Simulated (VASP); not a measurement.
A run of VASP 6.6.1 is set up as follows.

File INCAR:

```
SYSTEM = TiGe4Pd2
  ALGO = Normal
  EDIFF = 1E-6
  ENCUT = 500
  GGA = PE
  GGA_COMPAT = .FALSE.
  ISIF = 2
  ISMEAR = 0
  LASPH = .TRUE.
  LCHARG = .FALSE.
  LREAL = .FALSE.
  LWAVE = .FALSE.
  NBANDS = 53
  NELM = 120
  PREC = Accurate
  SIGMA = 0.2
```

File KPOINTS:

```
k-points
0
G
  4 4 3
  0 0 0
```

The input POSCAR:

```
TiGe4Pd2
1.0
    4.5706545683      0.0000000000      0.0000000000
   -2.2853272842      3.9583029681      0.0000000000
    0.0000000000      0.0000000000      7.6689900288
Ti Ge Pd
1 4 2
Direct
    0.0000000000      0.0000000000      0.0000000000
    0.3333333333      0.6666666667      0.2309895377
    0.3333333333      0.6666666667      0.7690104623
    0.6666666667      0.3333333333      0.7690104623
    0.6666666667      0.3333333333      0.2309895377
    0.0000000000      0.0000000000      0.6779486963
    0.0000000000      0.0000000000      0.3220513037
```

Potentials or basis: VASP PAW PBE potentials, release 64 (Ti_sv, Ge_d, Pd).

Run with:

```bash
$ cat potpaw_PBE.64/Ti_sv/POTCAR potpaw_PBE.64/Ge_d/POTCAR potpaw_PBE.64/Pd/POTCAR > POTCAR
$ mpirun -np 1 vasp_std > vasp.out
```

(1) Estimate the pressure.

(2) Predict the largest force.

(3) Estimate the band gap on the k mesh.

Results:

(1) 0.0 GPa.

(2) 0.018 eV/Å.

(3) zero (bands 44 and 45 overlap by 0.68 eV).

Caveat: the k points lie up to 0.40 Å⁻¹ apart, too coarse for converged energies and pressures of a metal.

Cost: the PBE single point behind this (7 atoms in its input) took 94 s of wall time on one MPI rank of Intel Xeon (Emerald Rapids). The host was shared with other jobs.
